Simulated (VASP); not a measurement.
# Al2W3 (P-4m2) in VASP: relaxation of cell and atoms with PBE

Aim: the relaxation of cell and atoms of Al2W3 with PBE.

Program: VASP 6.6.1. These are calculated values, not measurements. Logs are shortened: lines on timing, memory, paths and dates and some standing lists are left out, and cuts for length are marked.

### 1 The cell of the first run

It takes space group P-4m2 (No. 115, tetragonal). The conventional cell has a = 3.347 Å, b = 3.347 Å, c = 6.841 Å, α = 90.00°, β = 90.00°, γ = 90.00°. Al (site symmetry 2mm) has 7 W at 2.45 to 2.55 Å within 3.2 Å. W (site symmetry 2mm) has 5 Al at 2.47 to 2.55 Å and 10 W at 3.00 to 3.35 Å within 3.4 Å. W (site symmetry -4m2) has 4 Al at 2.45 Å and 4 W at 3.01 Å within 3.2 Å.

The cell was generated, and may not be a known phase.

### 2 Relaxation of cell and atoms, PBE

Contents of INCAR:

```
SYSTEM = Al2W3
PREC = Accurate
ENCUT = 500
EDIFF = 1E-7
ISMEAR = 0
SIGMA = 0.2
LREAL = .False.
LASPH = .True.
NELM = 120
ALGO = Normal
ISIF = 3
LWAVE = .False.
LCHARG = .False.
GGA = PE
IBRION = 2
NSW = 36
EDIFFG = -0.08
GGA_COMPAT = .False.
NELMIN = 4
```

Contents of KPOINTS:

```
Automatic mesh
0
Gamma
  5 5 3
  0 0 0
```

Contents of POSCAR:

```
Al2W3
1.0
    3.3469013700      0.0000000000      0.0000000000
    0.0000000000      3.3469013700      0.0000000000
    0.0000000000      0.0000000000      6.8412651900
Al W
2 3
Direct
    0.5000000000      0.0000000000      0.2621575700
    0.0000000000      0.5000000000      0.7378424300
    0.0000000000      0.5000000000      0.3652538100
    0.5000000000      0.0000000000      0.6347461900
    0.5000000000      0.5000000000      0.0000000000
```

Potentials or basis: VASP PAW PBE potentials, release 64 (Al, W_sv).

Started as:

```bash
cat potpaw_PBE.64/Al/POTCAR potpaw_PBE.64/W_sv/POTCAR > POTCAR
mpirun -np 1 vasp_std > vasp.out
```

OUTCAR:

```text
SYSTEM = Al2W3
   PREC = Accurate
   ENCUT = 500
   EDIFF = 1E-7
   ISMEAR = 0
   LREAL = .False.
   LASPH = .True.
   NELM = 120
   ISIF = 3
   GGA = PE
   IBRION = 2
   NSW = 36
   EDIFFG = -0.08
   NELMIN = 4

 ion  position               nearest neighbor table
   1  0.500  0.000  0.262-   5 2.45   5 2.45   3 2.47   3 2.47   3 2.47   3 2.47   4 2.55
   2  0.000  0.500  0.738-   5 2.45   5 2.45   4 2.47   4 2.47   4 2.47   4 2.47   3 2.55
   3  0.000  0.500  0.365-   1 2.47   1 2.47   1 2.47   1 2.47   2 2.55   4 3.00   4 3.00   4 3.00
                             4 3.00   5 3.01   5 3.01
   4  0.500  0.000  0.635-   2 2.47   2 2.47   2 2.47   2 2.47   1 2.55   3 3.00   3 3.00   3 3.00
                             3 3.00   5 3.01   5 3.01
   5  0.500  0.500  0.000-   1 2.45   2 2.45   1 2.45   2 2.45   3 3.01   4 3.01   4 3.01   3 3.01

  LATTYP: Found a simple tetragonal cell.
 ALAT       =     3.3469013700
 C/A-ratio  =     2.0440593952

  Lattice vectors:

 A1 = (   3.3469013700,   0.0000000000,   0.0000000000)
 A2 = (   0.0000000000,   3.3469013700,   0.0000000000)
 A3 = (   0.0000000000,   0.0000000000,   6.8412651900)

Analysis of symmetry for initial positions (statically):
=====================================================================
 Subroutine PRICEL returns:
 Original cell was already a primitive cell.

 Routine SETGRP: Setting up the symmetry group for a
 simple tetragonal supercell.

 Subroutine GETGRP returns: Found  8 space group operations
 (whereof  8 operations were pure point group operations)
 out of a pool of 16 trial point group operations.

The static configuration has the point symmetry D_2d.

Analysis of symmetry for dynamics (positions and initial velocities):
=====================================================================
 Subroutine PRICEL returns:
 Original cell was already a primitive cell.

 Routine SETGRP: Setting up the symmetry group for a
 simple tetragonal supercell.

 Subroutine GETGRP returns: Found  8 space group operations
 (whereof  8 operations were pure point group operations)
 out of a pool of 16 trial point group operations.

The dynamic configuration has the point symmetry D_2d.

 Subroutine INISYM returns: Found  8 space group operations
 (whereof  8 operations are pure point group operations),
 and found     1 'primitive' translations

----------------------------------------------------------------------------------------

                                     Primitive cell

  volume of cell :      76.6341

  direct lattice vectors                    reciprocal lattice vectors
     3.346901370  0.000000000  0.000000000     0.298783827  0.000000000  0.000000000
     0.000000000  3.346901370  0.000000000     0.000000000  0.298783827  0.000000000
     0.000000000  0.000000000  6.841265190     0.000000000  0.000000000  0.146171793

  length of vectors
     3.346901370  3.346901370  6.841265190     0.298783827  0.298783827  0.146171793

  position of ions in fractional coordinates (direct lattice)
     0.500000000  0.000000000  0.262157570
     0.000000000  0.500000000  0.737842430
     0.000000000  0.500000000  0.365253810
     0.500000000  0.000000000  0.634746190
     0.500000000  0.500000000  0.000000000

  ion indices of the primitive-cell ions
   primitive index   ion index
                 1           1
                 2           2
                 3           3
                 4           4
                 5           5

----------------------------------------------------------------------------------------

 KPOINTS: Automatic mesh

Automatic generation of k-mesh.
 Grid dimensions read from file:
 generate k-points for:    5    5    3

 Generating k-lattice:

  Cartesian coordinates                     Fractional coordinates (reciprocal lattice)
     0.059756765  0.000000000  0.000000000     0.200000000  0.000000000  0.000000000
     0.000000000  0.059756765  0.000000000     0.000000000  0.200000000  0.000000000
     0.000000000  0.000000000  0.048723931     0.000000000  0.000000000  0.333333333

  Length of vectors
     0.059756765  0.059756765  0.048723931

  Shift w.r.t. Gamma in fractional coordinates (k-lattice)
     0.000000000  0.000000000  0.000000000

 Subroutine IBZKPT returns following result:
 ===========================================

 Found     12 irreducible k-points:

 Following reciprocal coordinates:
            Coordinates               Weight
  0.000000  0.000000  0.000000      1.000000
  0.200000  0.000000  0.000000      4.000000
  0.400000  0.000000  0.000000      4.000000
  0.200000  0.200000  0.000000      4.000000
  0.400000  0.200000  0.000000      8.000000
  0.400000  0.400000  0.000000      4.000000
  0.000000  0.000000  0.333333      2.000000
  0.200000  0.000000  0.333333      8.000000
  0.400000  0.000000  0.333333      8.000000
  0.200000  0.200000  0.333333      8.000000
  0.400000  0.200000  0.333333     16.000000
  0.400000  0.400000  0.333333      8.000000
   k-points           NKPTS =     12   k-points in BZ     NKDIM =     12   number of bands    NBANDS=     28
   number of dos      NEDOS =    301   number of ions     NIONS =      5
   total plane-waves  NPLWV =  28800
   dimension x,y,z NGX =    24 NGY =   24 NGZ =   50
   dimension x,y,z NGXF=    48 NGYF=   48 NGZF=  100
   ions per type =               2   3
   NGX,Y,Z   is equivalent  to a cutoff of  11.92, 11.92, 12.15 a.u.
   NGXF,Y,Z  is equivalent  to a cutoff of  23.84, 23.84, 24.30 a.u.
 SYSTEM =  Al2W3
   PREC   = accura    normal or accurate (medium, high low for compatibility)
   ISTART =      0    job   : 0-new  1-cont  2-samecut
   ICHARG =      2    charge: 1-file 2-atom 10-const
   ISPIN  =      1    spin polarized calculation?
   LNONCOLLINEAR =      F non collinear calculations
   LSORBIT =      F    spin-orbit coupling
   LASPH  =      T    aspherical Exc in radial PAW
   ENCUT  =  500.0 eV  36.75 Ry    6.06 a.u.   6.10  6.10 12.47*2*pi/ulx,y,z
   NELM   =    120;   NELMIN=  4; NELMDL= -5     # of ELM steps
   EDIFF  = 0.1E-06   stopping-criterion for ELM
   LREAL  =      F    real-space projection
   EDIFFG = -.8E-01   stopping-criterion for IOM
   NSW    =     36    number of steps for IOM
   IBRION =      2    ionic relax: 0-MD 1-quasi-New 2-CG
   NFREE  =      1    steps in history (QN), initial steepest desc. (CG)
   ISIF   =      3    stress and relaxation
   ISYM   =      2    0-nonsym 1-usesym 2-fastsym
   POTIM  = 0.5000    time-step for ionic-motion
   TEBEG  =    0.0;   TEEND  =   0.0 temperature during run
   PSTRESS=    0.0 pullay stress
   NELECT =      48.0000    total number of electrons
   NUPDOWN=      -1.0000    fix difference up-down
   EMIN   =  10.00;   EMAX   =-10.00  energy-range for DOS
   EFERMI =   0.00;   METHOD = LEGACY
   ISMEAR =     0;   SIGMA  =   0.20  broadening in eV -4-tet -1-fermi 0-gaus
   EFERMI_NEDOS =   21; number of points for ismear=-14 and -15
   IALGO  =     38    algorithm
   IMIX   =      4    mixing-type and parameters
     AMIX     =   0.40;   BMIX     =  1.00
     AMIX_MAG =   1.60;   BMIX_MAG =  1.00
  volume/ion in A,a.u.               =      15.33       103.43
  Fermi-wavevector in a.u.,A,eV,Ry     =   1.400709  2.646956 26.694425  1.961985
  Thomas-Fermi vector in A             =   2.523642
   LORBIT       =      0    0 simple, 1 ext, 2 COOP (PROOUT), +10 PAW based schemes
   GGA     = PE    functional components
   LHFCALC =     F    Hartree Fock is set to
   AEXX    =    0.0000 exact exchange contribution
   IVDW    =     0    specifies the selected vdW correction
   LEPSILON=     F    determine dielectric tensor
   LRPA    =     F    only Hartree local field effects (RPA)
 conjugate gradient relaxation of ions
 non-spin polarized calculation
 Gauss-broadening in eV      SIGMA  =   0.20
  energy-cutoff  :      500.00
  volume of cell :       76.63
 maximum number of plane-waves:      1960
   NGX = 13   NGY = 13   NGZ = 25

--------------------------------------- Ionic step        1  -------------------------------------------

 number of electron      47.9999993 magnetization

 Free energy of the ion-electron system (eV)
  ---------------------------------------------------
  ext. energy  EPLUGINS =         0.00000000
  ---------------------------------------------------
  free energy    TOTEN  =       -41.79233026 eV

  energy without entropy =      -41.71691122  energy(sigma->0) =      -41.75462074

------------------------ aborting loop because EDIFF is reached ----------------------------------------

  FORCE on cell =-STRESS in cart. coord.  units (eV):
  Direction    XX          YY          ZZ          XY          YZ          ZX
  --------------------------------------------------------------------------------------
  -------------------------------------------------------------------------------------
  Total       10.8272307     10.8272307     11.3858193      0.0000000      0.0000000      0.0000000
  in kB      226.3631456    226.3631456    238.0414654      0.0000000      0.0000000      0.0000000
  external PRESSURE =     230.2559188 kB  Pullay stress =       0.0000000 kB
[... 98 lines left out ...]
  FREE ENERGIE OF THE ION-ELECTRON SYSTEM (eV)
  ---------------------------------------------------
  free  energy   TOTEN  =       -42.4340839100 eV

  energy  without entropy=      -42.3526309805  energy(sigma->0) =      -42.39335745

[... ionic steps 4 to 17 ...]

--------------------------------------- Ionic step       18  -------------------------------------------

 number of electron      48.0000009 magnetization

------------------------ aborting loop because EDIFF is reached ----------------------------------------

  FORCE on cell =-STRESS in cart. coord.  units (eV):
  Direction    XX          YY          ZZ          XY          YZ          ZX
  --------------------------------------------------------------------------------------
  -------------------------------------------------------------------------------------
  Total        0.1260895      0.1260895     -0.0385481      0.0000000      0.0000000     -0.0000000
  in kB        2.3781628      2.3781628     -0.7270520      0.0000000      0.0000000     -0.0000000
  external PRESSURE =       1.3430912 kB  Pullay stress =       0.0000000 kB
[... 63 lines left out ...]
  energy  without entropy=      -43.6166783478  energy(sigma->0) =      -43.65022094

--------------------------------------- Ionic step       20  -------------------------------------------

 number of electron      48.0000008 magnetization

 Free energy of the ion-electron system (eV)
  ---------------------------------------------------
  ext. energy  EPLUGINS =         0.00000000
  ---------------------------------------------------
  free energy    TOTEN  =       -43.68447275 eV

  energy without entropy =      -43.61743237  energy(sigma->0) =      -43.65095256

 E-fermi :   8.8123     XC(G=0): -11.8885

 val. band max:        8.6508985056   @ k =   0.2000   0.0000   0.3333
 cond. band min:       8.9049777554   @ k =   0.2000   0.2000   0.3333
 fundamental gap:      0.2540792498
 Fermi energy:         8.8122797212

 k-point     1 :       0.0000    0.0000    0.0000
  band No.  band energies     occupation
      1     -65.3706      2.00000
      2     -64.7558      2.00000
      3     -64.5902      2.00000
      4     -29.5610      2.00000
      5     -29.4000      2.00000
      6     -29.4000      2.00000
[... 393 lines left out ...]
  FREE ENERGIE OF THE ION-ELECTRON SYSTEM (eV)
  ---------------------------------------------------
  free  energy   TOTEN  =       -43.6844727541 eV

  energy  without entropy=      -43.6174323716  energy(sigma->0) =      -43.65095256

 reached required accuracy - stopping structural energy minimisation
```

Run time: 5.4 min. Hardware: 1 thread of Intel Xeon 8481C, shared host; peak memory 0.19 GiB.

What came out:

- Free energy: -43.6845 eV
- Relaxed volume: 17.02 Å³/atom
- Relaxed cell: a = 3.113 Å, b = 3.113 Å, c = 8.784 Å, α = 90.00°, β = 90.00°, γ = 90.00°
- Space group after relaxing (to 0.1 Å): P-4m2 (No. 115)
- Energy gained by relaxing: 378.4 meV/atom
- Ionic steps: 20
- Pressure after relaxing: 0.1 GPa
- Largest force after relaxing: 0.077 eV/Å
- Band gap on the k mesh: zero (bands 24 and 25 overlap by 0.60 eV)

Forces on the atoms (eV/Å):
```
Al   0.000  0.000  0.077
Al   0.000  0.000 -0.077
W    0.000  0.000 -0.045
W    0.000  0.000  0.045
W    0.000  0.000  0.000
```

The path:
| step | energy change (eV) | largest force (eV/Å) | pressure (GPa) | volume (Å³) |
| --- | --- | --- | --- | --- |
| 1 | 0.0000 | 1.4292 | 23.03 | 76.63 |
| 2 | 0.8777 | 1.0779 | -23.39 | 103.75 |
| 3 | -0.6418 | 1.1740 | -2.45 | 86.17 |
| 4 | -0.6440 | 1.1820 | -1.38 | 85.64 |
| 5 | -0.7846 | 0.8672 | -0.83 | 85.35 |
| 6 | -0.9252 | 0.4065 | 1.77 | 84.74 |
| 7 | -0.9673 | 0.4950 | 1.67 | 84.82 |
| 8 | -1.0643 | 0.8992 | 1.70 | 85.03 |
| 9 | -1.0784 | 2.0968 | 3.32 | 85.35 |
| 10 | -1.2653 | 1.7927 | 0.74 | 86.38 |
| 11 | -1.4965 | 1.4136 | -3.64 | 88.71 |
| 12 | -1.5090 | 1.4401 | -4.32 | 89.24 |
| 13 | -1.6965 | 1.1797 | -2.13 | 87.31 |
| 14 | -1.8573 | 0.5797 | 2.82 | 84.02 |
| 15 | -1.8600 | 0.3897 | 4.14 | 83.31 |
| 16 | -1.8830 | 0.4848 | -0.38 | 85.00 |
| 17 | -1.8863 | 0.2637 | 0.75 | 84.55 |
| 18 | -1.8905 | 0.1229 | 0.13 | 84.95 |
| 19 | -1.8914 | 0.1169 | -0.32 | 85.25 |
| 20 | -1.8921 | 0.0768 | 0.06 | 85.11 |

Final structure:
```
Al W
1.0
     3.11281    0.00000    0.00000
     0.00000    3.11281    0.00000
     0.00000    0.00000    8.78397
Al W
2 3
Direct
  0.50000 0.00000 0.24167
  0.00000 0.50000 0.75833
  0.00000 0.50000 0.41448
  0.50000 0.00000 0.58552
  0.50000 0.50000 0.00000
```

Caveat: the k points lie up to 0.40 Å⁻¹ apart in the final cell, too coarse for converged energies and pressures of a metal; a cell axis changed by over 15 % at a fixed basis, so the end point is rough; spin-orbit coupling is left out, which moves the levels of the heavy elements; the relaxation stopped at a loose force limit of 0.08 eV/Å, so its end isn't a converged minimum.

The gap in the log of VASP goes by the Fermi energy; the results here count the filled bands.